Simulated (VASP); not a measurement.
# WSe2 (P-1) in VASP: single point with PBEsol

Aim: the single point of WSe2 with PBEsol.

Program: VASP 6.6.1. These are calculated values, not measurements. Logs are shortened: lines on timing, memory, paths and dates and some standing lists are left out, and cuts for length are marked.

### 1 The cell of the first run

The typed cell holds 6 atoms: a = 3.271 Å, b = 3.271 Å, c = 13.257 Å, α = 87.88°, β = 85.75°, γ = 60.00°.

### 2 Single point, PBEsol (the part above a cut slid along it)

INCAR

```
SYSTEM = WSe2
  PREC = Accurate
  ENCUT = 520
  EDIFF = 1E-7
  ISMEAR = 0
  SIGMA = 0.05
  LREAL = .FALSE.
  LASPH = .TRUE.
  NELM = 80
  ALGO = Normal
  ISIF = 2
  LWAVE = .FALSE.
  LCHARG = .FALSE.
  GGA = PS
  NBANDS = 35
```

KPOINTS

```
Automatic mesh
0
G
  9 9 2
  0 0 0
```

POSCAR

```
WSe2
1.0
   -3.2711504052      0.0000000000      0.0000000000
   -1.6355752026     -2.8328993505      0.0000000000
   -0.9813451216      0.0000000000     13.2206689562
W Se
2 4
Direct
    0.1083333333      0.3333333333      0.7500000000
    0.5916666667      0.6666666667      0.2500000000
    0.2963174790      0.3333333333      0.1233861811
    0.4796508123      0.6666666667      0.6233861811
    0.2203491877      0.3333333333      0.3766138189
    0.4036825210      0.6666666667      0.8766138189
```

Potentials or basis: VASP PAW PBE potentials, release 64 (W_sv, Se).

Command:

```console
cat potpaw_PBE.64/W_sv/POTCAR potpaw_PBE.64/Se/POTCAR > POTCAR
mpirun -np 1 vasp_std > vasp.out
```

OUTCAR:

```text
SYSTEM = WSe2
   PREC = Accurate
   ENCUT = 520
   EDIFF = 1E-7
   ISMEAR = 0
   LREAL = .FALSE.
   LASPH = .TRUE.
   NELM = 80
   ISIF = 2
   GGA = PS

 ion  position               nearest neighbor table
   1  0.108  0.333  0.750-   4 2.52   6 2.52   6 2.52   4 2.52   4 2.52   6 2.52
   2  0.592  0.667  0.250-   3 2.52   5 2.52   3 2.52   5 2.52   5 2.52   3 2.52
   3  0.296  0.333  0.123-   2 2.52   2 2.52   2 2.52
   4  0.480  0.667  0.623-   1 2.52   1 2.52   1 2.52
   5  0.220  0.333  0.377-   2 2.52   2 2.52   2 2.52
   6  0.404  0.667  0.877-   1 2.52   1 2.52   1 2.52

  LATTYP: Found a base centered monoclinic cell.
 ALAT       =     3.2711504052
 B/A-ratio  =     1.7320508076
 C/A-ratio  =     4.0527150922
 COS(beta)  =    -0.0740244486

  Lattice vectors:

 A1 = (   1.6355752026,  -2.8328993505,   0.0000000000)
 A2 = (   1.6355752026,   2.8328993505,   0.0000000000)
 A3 = (  -0.9813451216,   0.0000000000,  13.2206689562)

Analysis of symmetry for initial positions (statically):
=====================================================================
 Subroutine PRICEL returns:
 Original cell was already a primitive cell.

 Routine SETGRP: Setting up the symmetry group for a
 base centered monoclinic supercell.

 Subroutine GETGRP returns: Found  2 space group operations
 (whereof  1 operations were pure point group operations)
 out of a pool of  4 trial point group operations.

The static configuration has the point symmetry C_1 .
 The point group associated with its full space group is S_2 .

Analysis of symmetry for dynamics (positions and initial velocities):
=====================================================================
 Subroutine PRICEL returns:
 Original cell was already a primitive cell.

 Routine SETGRP: Setting up the symmetry group for a
 base centered monoclinic supercell.

 Subroutine GETGRP returns: Found  2 space group operations
 (whereof  1 operations were pure point group operations)
 out of a pool of  4 trial point group operations.

The dynamic configuration has the point symmetry C_1 .
 The point group associated with its full space group is S_2 .

 Subroutine INISYM returns: Found  2 space group operations
 (whereof  1 operations are pure point group operations),
 and found     1 'primitive' translations

[... 103 lines left out ...]
   LREAL  =      F    real-space projection
   EDIFFG = 0.1E-05   stopping-criterion for IOM
   NSW    =      0    number of steps for IOM
   IBRION =     -1    ionic relax: 0-MD 1-quasi-New 2-CG
   NFREE  =      0    steps in history (QN), initial steepest desc. (CG)
   ISIF   =      2    stress and relaxation
   ISYM   =      2    0-nonsym 1-usesym 2-fastsym
   POTIM  = 0.5000    time-step for ionic-motion
   TEBEG  =    0.0;   TEEND  =   0.0 temperature during run
   PSTRESS=    0.0 pullay stress
   NELECT =      52.0000    total number of electrons
   NUPDOWN=      -1.0000    fix difference up-down
   EMIN   =  10.00;   EMAX   =-10.00  energy-range for DOS
   EFERMI =   0.00;   METHOD = LEGACY
   ISMEAR =     0;   SIGMA  =   0.05  broadening in eV -4-tet -1-fermi 0-gaus
   EFERMI_NEDOS =   21; number of points for ismear=-14 and -15
   IALGO  =     38    algorithm
   IMIX   =      4    mixing-type and parameters
     AMIX     =   0.40;   BMIX     =  1.00
     AMIX_MAG =   1.60;   BMIX_MAG =  1.00
  volume/ion in A,a.u.               =      20.42       137.79
  Fermi-wavevector in a.u.,A,eV,Ry     =   1.230309  2.324947 20.594602  1.513661
  Thomas-Fermi vector in A             =   2.365163
   LORBIT       =      0    0 simple, 1 ext, 2 COOP (PROOUT), +10 PAW based schemes
   GGA     = PS    functional components
   LHFCALC =     F    Hartree Fock is set to
   AEXX    =    0.0000 exact exchange contribution
   IVDW    =     0    specifies the selected vdW correction
   LEPSILON=     F    determine dielectric tensor
   LRPA    =     F    only Hartree local field effects (RPA)
 non-spin polarized calculation
 Gauss-broadening in eV      SIGMA  =   0.05
  energy-cutoff  :      520.00
  volume of cell :      122.51
 maximum number of plane-waves:      3340
   NGX = 13   NGY = 13   NGZ = 49

 number of electron      51.9999997 magnetization

 Free energy of the ion-electron system (eV)
  ---------------------------------------------------
  ext. energy  EPLUGINS =         0.00000000
  ---------------------------------------------------
  free energy    TOTEN  =       -46.50671396 eV

  energy without entropy =      -46.50671396  energy(sigma->0) =      -46.50671396

 E-fermi :   6.1894     XC(G=0): -10.8285

 val. band max:        5.9805322857   @ k =   0.0000   0.0000   0.0000
 cond. band min:       7.0858765076   @ k =  -0.2222   0.1111   0.0000
 fundamental gap:      1.1053442219
 Fermi energy:         6.1894207267

 k-point     1 :       0.0000    0.0000    0.0000
  band No.  band energies     occupation
      1     -68.2115      2.00000
      2     -68.2115      2.00000
      3     -32.4787      2.00000
      4     -32.4786      2.00000
      5     -32.3267      2.00000
      6     -32.3267      2.00000
[... 901 lines left out ...]
     34       9.7010      0.00000
     35      12.3272      0.00000

 [... further k-points ...]

------------------------ aborting loop because EDIFF is reached ----------------------------------------

  FORCE on cell =-STRESS in cart. coord.  units (eV):
  Direction    XX          YY          ZZ          XY          YZ          ZX
  --------------------------------------------------------------------------------------
  -------------------------------------------------------------------------------------
  Total        0.3010099      0.4153613      0.8875590      0.0303670      0.2375255      0.2719188
  in kB        3.9364641      5.4318970     11.6070729      0.3971255      3.1062458      3.5560247
  external PRESSURE =       6.9918114 kB  Pullay stress =       0.0000000 kB

 VOLUME and BASIS-vectors are now :
 -----------------------------------------------------------------------------
  energy-cutoff  :      520.00
  volume of cell :      122.51
      direct lattice vectors                 reciprocal lattice vectors
    -3.271150405  0.000000000  0.000000000    -0.305702849  0.176497622 -0.022691741
    -1.635575203 -2.832899350  0.000000000     0.000000000 -0.352995245  0.000000000
    -0.981345122  0.000000000 13.220668956     0.000000000  0.000000000  0.075639138

 POSITION                                       TOTAL-FORCE (eV/Angst)
 -----------------------------------------------------------------------------------
     -1.63558     -0.94430      9.91550        -0.028241     -0.015890     -0.010166
     -3.27115     -1.88860      3.30517         0.028241      0.015890      0.010166
     -1.63558     -0.94430      1.63125         0.039720      0.039863      0.042319
     -3.27115     -1.88860      8.24158         0.004185     -0.000121     -0.069472
     -1.63558     -0.94430      4.97909        -0.004185      0.000121      0.069472
     -3.27115     -1.88860     11.58942        -0.039720     -0.039863     -0.042319
 -----------------------------------------------------------------------------------
    total drift:                               -0.000032      0.000001      0.000017

  FREE ENERGIE OF THE ION-ELECTRON SYSTEM (eV)
  ---------------------------------------------------
  free  energy   TOTEN  =       -46.5067139596 eV

  energy  without entropy=      -46.5067139596  energy(sigma->0) =      -46.50671396
```

Run time: 7.6 min. Hardware: 1 thread of Intel Xeon 8259CL, shared host; peak memory 0.43 GiB.

What came out:

```
Free energy            : -46.5067 eV
Pressure               : 0.7 GPa
Largest force          : 0.070 eV/Å
Band gap on the k mesh : 1.11 eV (least direct gap 1.61 eV)
```

Forces in eV/Å, atoms in the order of the input:
```
W   -0.028 -0.016 -0.010
W    0.028  0.016  0.010
Se   0.040  0.040  0.042
Se   0.004  0.000 -0.069
Se  -0.004  0.000  0.069
Se  -0.040 -0.040 -0.042
```

Caveat: the cell differs from its parent crystal (the part above a cut slid along it); the PAW data sets were made with another functional, which shifts forces and pressure a little; spin-orbit coupling is left out, which moves the levels of the heavy elements. A k mesh can miss the band edges.
